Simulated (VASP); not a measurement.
# GaSb3 in VASP: further runs

GaSb3 is run at these levels: PBE; tasks: single point.

Program: VASP 6.6.1. These are calculated values, not measurements. Logs are shortened: lines on timing, memory, paths and dates and some standing lists are left out, and cuts for length are marked.

### Step 1. The cell of the first run

The structure is trigonal, space group R3m (No. 160). Conventional cell: a = 8.510 Å, b = 8.510 Å, c = 5.246 Å, α = 90.00°, β = 90.00°, γ = 120.00°. Ga (site symmetry 3m) has 6 Sb at 3.00 to 3.03 Å within 3.9 Å. Within 3.9 Å of Sb (site symmetry m) lie 2 Ga at 3.00 to 3.03 Å and 4 Sb at 3.02 Å.

### Step 2. Single point, PBE

File INCAR:

```
SYSTEM = GaSb3
PREC = Accurate
ENCUT = 500
EDIFF = 1E-6
ISMEAR = 0
SIGMA = 0.2
LREAL = .False.
LASPH = .True.
NELM = 120
ALGO = Normal
ISIF = 2
LWAVE = .False.
LCHARG = .False.
GGA = PE
NBANDS = 22
GGA_COMPAT = .False.
```

File KPOINTS:

```
Automatic mesh
0
Gamma
  5 5 5
  0 0 0
```

File POSCAR:

```
GaSb3
1.0
    4.2548741138      2.4565527167      1.7487986376
   -4.2548741138      2.4565527167      1.7487986376
    0.0000000000     -4.9131054282      1.7487986448
Ga Sb
1 3
Direct
    0.0277776745      0.0277776745      0.0277776745
    0.5338010579      0.0346202097      0.5338010579
    0.0346202097      0.5338010579      0.5338010579
    0.5338010579      0.5338010579      0.0346202097
```

Potentials or basis: VASP PAW PBE potentials, release 64 (Ga_d, Sb).

Run with:

```bash
$ cat potpaw_PBE.64/Ga_d/POTCAR potpaw_PBE.64/Sb/POTCAR > POTCAR
$ mpirun -np 1 vasp_std > vasp.out
```

OUTCAR:

```text
SYSTEM = GaSb3
   PREC = Accurate
   ENCUT = 500
   EDIFF = 1E-6
   ISMEAR = 0
   LREAL = .False.
   LASPH = .True.
   NELM = 120
   ISIF = 2
   GGA = PE

 ion  position               nearest neighbor table
   1  0.028  0.028  0.028-   2 3.00   3 3.00   4 3.00   3 3.03   2 3.03   4 3.03
   2  0.534  0.035  0.534-   1 3.00   4 3.02   4 3.02   3 3.02   3 3.02   1 3.03
   3  0.035  0.534  0.534-   1 3.00   4 3.02   4 3.02   2 3.02   2 3.02   1 3.03
   4  0.534  0.534  0.035-   1 3.00   2 3.02   3 3.02   2 3.02   3 3.02   1 3.03

  LATTYP: Found a trigonal (rhomboedric) cell.
 ALAT       =     5.2150648749
 COS(alpha) =    -0.3313247191

  Lattice vectors:

 A1 = (   4.2548741138,   2.4565527167,   1.7487986376)
 A2 = (  -4.2548741138,   2.4565527167,   1.7487986376)
 A3 = (   0.0000000000,  -4.9131054282,   1.7487986448)

Analysis of symmetry for initial positions (statically):
=====================================================================
 Subroutine PRICEL returns:
 Original cell was already a primitive cell.

 Routine SETGRP: Setting up the symmetry group for a
 trigonal (rhombohedral) supercell.

 Subroutine GETGRP returns: Found  6 space group operations
 (whereof  6 operations were pure point group operations)
 out of a pool of 12 trial point group operations.

The static configuration has the point symmetry C_3v.

Analysis of symmetry for dynamics (positions and initial velocities):
=====================================================================
 Subroutine PRICEL returns:
 Original cell was already a primitive cell.

 Routine SETGRP: Setting up the symmetry group for a
 trigonal (rhombohedral) supercell.

 Subroutine GETGRP returns: Found  6 space group operations
 (whereof  6 operations were pure point group operations)
 out of a pool of 12 trial point group operations.

The dynamic configuration has the point symmetry C_3v.

 Subroutine INISYM returns: Found  6 space group operations
 (whereof  6 operations are pure point group operations),
 and found     1 'primitive' translations

----------------------------------------------------------------------------------------

                                     Primitive cell

  volume of cell :     109.6740

  direct lattice vectors                    reciprocal lattice vectors
     4.254874114  2.456552717  1.748798638     0.117512290  0.067845752  0.190607041
    -4.254874114  2.456552717  1.748798638    -0.117512290  0.067845752  0.190607041
     0.000000000 -4.913105428  1.748798645     0.000000000 -0.135691504  0.190607041

  length of vectors
     5.215064875  5.215064875  5.215064875     0.233972708  0.233972708  0.233972708

  position of ions in fractional coordinates (direct lattice)
     0.027777675  0.027777675  0.027777675
     0.533801058  0.034620210  0.533801058
     0.034620210  0.533801058  0.533801058
     0.533801058  0.533801058  0.034620210

  ion indices of the primitive-cell ions
   primitive index   ion index
                 1           1
                 2           2
                 3           3
                 4           4

----------------------------------------------------------------------------------------

 KPOINTS: Automatic mesh

Automatic generation of k-mesh.
 Grid dimensions read from file:
 generate k-points for:    5    5    5

 Generating k-lattice:

  Cartesian coordinates                     Fractional coordinates (reciprocal lattice)
     0.023502458  0.013569150  0.038121408     0.200000000 -0.000000000  0.000000000
    -0.023502458  0.013569150  0.038121408    -0.000000000  0.200000000  0.000000000
     0.000000000 -0.027138301  0.038121408     0.000000000  0.000000000  0.200000000

  Length of vectors
     0.046794542  0.046794542  0.046794542

  Shift w.r.t. Gamma in fractional coordinates (k-lattice)
     0.000000000  0.000000000  0.000000000

 Subroutine IBZKPT returns following result:
 ===========================================

 Found     19 irreducible k-points:

 Following reciprocal coordinates:
            Coordinates               Weight
  0.000000  0.000000  0.000000      1.000000
  0.200000  0.000000  0.000000      6.000000
  0.400000 -0.000000 -0.000000      6.000000
  0.200000  0.200000 -0.000000      6.000000
  0.400000  0.200000 -0.000000     12.000000
 -0.400000  0.200000  0.000000     12.000000
[... 11 lines left out ...]
  0.400000  0.400000  0.400000      2.000000
 -0.400000  0.400000  0.400000      6.000000
   k-points           NKPTS =     19   k-points in BZ     NKDIM =     19   number of bands    NBANDS=     22
   number of dos      NEDOS =    301   number of ions     NIONS =      4
   total plane-waves  NPLWV =  64000
   dimension x,y,z NGX =    40 NGY =   40 NGZ =   40
   dimension x,y,z NGXF=    80 NGYF=   80 NGZF=   80
   ions per type =               1   3
   NGX,Y,Z   is equivalent  to a cutoff of  12.75, 12.75, 12.75 a.u.
   NGXF,Y,Z  is equivalent  to a cutoff of  25.50, 25.50, 25.50 a.u.
 SYSTEM =  GaSb3
   PREC   = accura    normal or accurate (medium, high low for compatibility)
   ISTART =      0    job   : 0-new  1-cont  2-samecut
   ICHARG =      2    charge: 1-file 2-atom 10-const
   ISPIN  =      1    spin polarized calculation?
   LNONCOLLINEAR =      F non collinear calculations
   LSORBIT =      F    spin-orbit coupling
   LASPH  =      T    aspherical Exc in radial PAW
   ENCUT  =  500.0 eV  36.75 Ry    6.06 a.u.   9.51  9.51  9.51*2*pi/ulx,y,z
   NELM   =    120;   NELMIN=  2; NELMDL= -5     # of ELM steps
   EDIFF  = 0.1E-05   stopping-criterion for ELM
   LREAL  =      F    real-space projection
   EDIFFG = 0.1E-04   stopping-criterion for IOM
   NSW    =      0    number of steps for IOM
   IBRION =     -1    ionic relax: 0-MD 1-quasi-New 2-CG
   NFREE  =      0    steps in history (QN), initial steepest desc. (CG)
   ISIF   =      2    stress and relaxation
   ISYM   =      2    0-nonsym 1-usesym 2-fastsym
   POTIM  = 0.5000    time-step for ionic-motion
   TEBEG  =    0.0;   TEEND  =   0.0 temperature during run
   PSTRESS=    0.0 pullay stress
   NELECT =      28.0000    total number of electrons
   NUPDOWN=      -1.0000    fix difference up-down
   EMIN   =  10.00;   EMAX   =-10.00  energy-range for DOS
   EFERMI =   0.00;   METHOD = LEGACY
   ISMEAR =     0;   SIGMA  =   0.20  broadening in eV -4-tet -1-fermi 0-gaus
   EFERMI_NEDOS =   21; number of points for ismear=-14 and -15
   IALGO  =     38    algorithm
   IMIX   =      4    mixing-type and parameters
     AMIX     =   0.40;   BMIX     =  1.00
     AMIX_MAG =   1.60;   BMIX_MAG =  1.00
  volume/ion in A,a.u.               =      27.42       185.03
  Fermi-wavevector in a.u.,A,eV,Ry     =   1.038547  1.962570 14.674974  1.078580
  Thomas-Fermi vector in A             =   2.173036
   LORBIT       =      0    0 simple, 1 ext, 2 COOP (PROOUT), +10 PAW based schemes
   GGA     = PE    functional components
   LHFCALC =     F    Hartree Fock is set to
   AEXX    =    0.0000 exact exchange contribution
   IVDW    =     0    specifies the selected vdW correction
   LEPSILON=     F    determine dielectric tensor
   LRPA    =     F    only Hartree local field effects (RPA)
 non-spin polarized calculation
 Gauss-broadening in eV      SIGMA  =   0.20
  energy-cutoff  :      500.00
  volume of cell :      109.67
 maximum number of plane-waves:      2805
 NGX is ok and might be reduce to    40

 number of electron      28.0000005 magnetization

 Free energy of the ion-electron system (eV)
  ---------------------------------------------------
  ext. energy  EPLUGINS =         0.00000000
  ---------------------------------------------------
  free energy    TOTEN  =       -15.18523368 eV

  energy without entropy =      -15.14973828  energy(sigma->0) =      -15.16748598

 E-fermi :   6.6987     XC(G=0):  -9.8058

 val. band max:        6.6944440424   @ k =  -0.4000   0.2000   0.0000
 cond. band min:       6.7100274695   @ k =   0.2000   0.2000  -0.0000
 fundamental gap:      0.0155834271
 Fermi energy:         6.6987149923

 k-point     1 :       0.0000    0.0000    0.0000
  band No.  band energies     occupation
      1      -8.1879      2.00000
      2      -8.1879      2.00000
      3      -8.1590      2.00000
      4      -8.1590      2.00000
      5      -8.1586      2.00000
      6      -5.5317      2.00000
[... 14 lines left out ...]
     21      11.1290      0.00000
     22      14.4503      0.00000

 k-point     2 :       0.2000    0.0000    0.0000
  band No.  band energies     occupation
      1      -8.1887      2.00000
      2      -8.1873      2.00000
      3      -8.1594      2.00000
      4      -8.1590      2.00000
      5      -8.1581      2.00000
      6      -5.2394      2.00000
[... 14 lines left out ...]
     21      11.4129      0.00000
     22      14.0356      0.00000

 k-point     3 :       0.4000   -0.0000   -0.0000
  band No.  band energies     occupation
      1      -8.1903      2.00000
      2      -8.1861      2.00000
      3      -8.1601      2.00000
      4      -8.1593      2.00000
      5      -8.1572      2.00000
      6      -4.4182      2.00000
[... 14 lines left out ...]
     21      11.9257      0.00000
     22      12.2922      0.00000
[... 351 lines left out ...]
 k-point    18 :       0.4000    0.4000    0.4000
  band No.  band energies     occupation
      1      -8.1932      2.00000
      2      -8.1932      2.00000
      3      -8.1586      2.00000
      4      -8.1576      2.00000
      5      -8.1576      2.00000
      6      -3.4623      2.00000
[... 14 lines left out ...]
     21      12.1673      0.00000
     22      12.7527      0.00000

 k-point    19 :      -0.4000    0.4000    0.4000
  band No.  band energies     occupation
      1      -8.1967      2.00000
      2      -8.1954      2.00000
      3      -8.1575      2.00000
      4      -8.1574      2.00000
      5      -8.1571      2.00000
      6      -3.6239      2.00000
[... 14 lines left out ...]
     21      12.7005      0.00000
     22      12.7186      0.00000

------------------------ aborting loop because EDIFF is reached ----------------------------------------

  FORCE on cell =-STRESS in cart. coord.  units (eV):
  Direction    XX          YY          ZZ          XY          YZ          ZX
  --------------------------------------------------------------------------------------
  -------------------------------------------------------------------------------------
  Total        0.3428346      0.3428346      0.1442841      0.0000000     -0.0000000      0.0000000
  in kB        5.0083125      5.0083125      2.1077792      0.0000000     -0.0000000      0.0000000
  external PRESSURE =       4.0414680 kB  Pullay stress =       0.0000000 kB

 VOLUME and BASIS-vectors are now :
 -----------------------------------------------------------------------------
  energy-cutoff  :      500.00
  volume of cell :      109.67
      direct lattice vectors                 reciprocal lattice vectors
     4.254874114  2.456552717  1.748798638     0.117512290  0.067845752  0.190607041
    -4.254874114  2.456552717  1.748798638    -0.117512290  0.067845752  0.190607041
     0.000000000 -4.913105428  1.748798645     0.000000000 -0.135691504  0.190607041

 POSITION                                       TOTAL-FORCE (eV/Angst)
 -----------------------------------------------------------------------------------
      0.00000      0.00000      0.14573        -0.000000      0.000000      0.029141
      2.12395     -1.22626      1.92756        -0.007680      0.004434     -0.009714
     -2.12395     -1.22626      1.92756         0.007680      0.004434     -0.009714
      0.00000      2.45253      1.92756        -0.000000     -0.008868     -0.009714
 -----------------------------------------------------------------------------------
    total drift:                               -0.000000      0.000000     -0.000657

  FREE ENERGIE OF THE ION-ELECTRON SYSTEM (eV)
  ---------------------------------------------------
  free  energy   TOTEN  =       -15.1852336832 eV

  energy  without entropy=      -15.1497382764  energy(sigma->0) =      -15.16748598
```

Wall time 54 s (1 thread of Intel Xeon 8481C, shared host); peak memory 0.25 GiB.

Results:

```yaml
Free_energy: -15.1852 eV
Pressure: 0.4 GPa
Largest_force: 0.029 eV/Å
Band_gap_on_the_k_mesh: zero (bands 14 and 15 overlap by 2.67 eV)
```

Forces in eV/Å, atoms in the order of the input:
```
Ga   0.000  0.000  0.029
Sb  -0.008  0.004 -0.010
Sb   0.008  0.004 -0.010
Sb   0.000 -0.009 -0.010
```

Stress tensor (GPa, compression positive):
```
0.50 0.00 0.00
0.00 0.50 0.00
0.00 0.00 0.21
```

Levels at points of the mesh, in eV from the Fermi level:
```tsv
k point	band 12	band 13	band 14	band 15	band 16	band 17
(0.00, 0.00, 0.00)	-3.67	-2.37	-2.33	-2.33	2.52	2.52
```

Caveat: spin-orbit coupling is left out, which moves the levels of the heavy elements.

(Continued in part 2 of 2.)

The gap in the log of VASP goes by the Fermi energy; the results here count the filled bands.